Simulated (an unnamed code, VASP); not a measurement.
## CdSnO2: VASP beside the unnamed code

```
Cd Sn O
1.0
     3.59668    0.00000    0.00000
    -1.79834    3.11482    0.00000
     0.00000    0.00000    6.25483
Cd Sn O
1 1 2
Direct
  0.33333 0.66667 0.31102
  0.66667 0.33333 0.84145
  0.33333 0.66667 0.67530
  0.00000 0.00000 0.18848
```

Alike in both runs: functional PBE; k mesh 4 × 4 × 3; occupations gaussian, width 0.15 eV; no spin polarisation.

The unnamed code relaxed the structure, and its values are those at the end. VASP's run is a single point on that final structure, the one shown.

|  | VASP | unnamed code |
| --- | --- | --- |
| version | VASP 6.6.1 | unnamed code |
| potentials or method | VASP PAW PBE potentials, release 64 (Cd, Sn_d, O), cutoff 600 eV | scalar-relativistic, plane waves, PAW |
| valence electrons in the cell | 38 | 46 |

VASP gave:

| Quantity | Value |
| --- | --- |
| gap on the k mesh at the Fermi level (eV) | 0.58 |
| least direct gap on the mesh (eV) | 1.21 |
| pressure (GPa) | 0.2 |
| rms of the force components (eV/Å) | 0.026 |

Q: Estimate the unnamed code's values.

A: gap on the k mesh at the Fermi level (eV): 0.59; least direct gap on the mesh (eV): 1.22; pressure (GPa): -0.2; rms of the force components (eV/Å): 0.011.

VASP's potentials hold 38 valence electrons a cell and the unnamed code's 46, so a difference there can come from the potentials and not from the codes.

The k mesh is coarse, so the values compare programs but aren't converged.

Time and hardware:

- unnamed code: 40 s of wall time on 1 thread of an Intel Xeon Platinum 8259CL (Skylake/Cascade Lake), started by `dft run input.yaml --threads 1 --pin off --max-ram 2560MiB --backend cpu --events-out ev --progress --plain --runs-dir out`.

Each time is that of a single run on a host shared with other jobs, which can slow it. The unnamed code's time covers its whole relaxation, of 11 steps. The unnamed code was a development build.
